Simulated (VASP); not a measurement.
Here is a VASP 6.6.1 calculation.

Contents of INCAR:

```
SYSTEM = PbS
PREC = Accurate
ENCUT = 520
EDIFF = 1E-6
ISMEAR = -1
SIGMA = 0.05
LREAL = .FALSE.
LASPH = .TRUE.
NELM = 150
ALGO = Normal
ISIF = 2
LWAVE = .FALSE.
LCHARG = .FALSE.
MAGMOM = 0 0 0 0 0 0 0 0 0 0 0 0
LORBIT = 11
LSORBIT = .TRUE.
GGA_COMPAT = .FALSE.
LORBMOM = .TRUE.
GGA = PE
NBANDS = 54
```

File KPOINTS:

```
regular mesh
0
G
  5 5 5
  0 0 0
```

The input POSCAR:

```
PbS
1.0
    2.0799526950     -5.9912968650      0.0000000000
    2.0799526950      5.9912968650      0.0000000000
    0.0000000000      0.0000000000      4.2793209400
Pb S
2 2
Direct
    0.1305633500      0.8694366500      0.2500000000
    0.8694366500      0.1305633500      0.7500000000
    0.3547970900      0.6452029100      0.2500000000
    0.6452029100      0.3547970900      0.7500000000
```

Potentials or basis: VASP PAW PBE potentials, release 64 (Pb_d, S).

Run with:

```bash
$ cat potpaw_PBE.64/Pb_d/POTCAR potpaw_PBE.64/S/POTCAR > POTCAR
$ mpirun -np 1 vasp_ncl > vasp.out
```

(1) What does it give for the largest force?

(2) Predict the pressure.

(3) Estimate the net moment.

Answers

(1) 0.048 eV/Å.

(2) 0.9 GPa.

(3) 0.00 μB per cell.

Timing: the PBE single point with spin-orbit coupling behind this (4 atoms in its input) took 8.3 min of wall time on one MPI rank of Intel Xeon Platinum 8259CL (Skylake/Cascade Lake). The host was shared, so the time is rough.
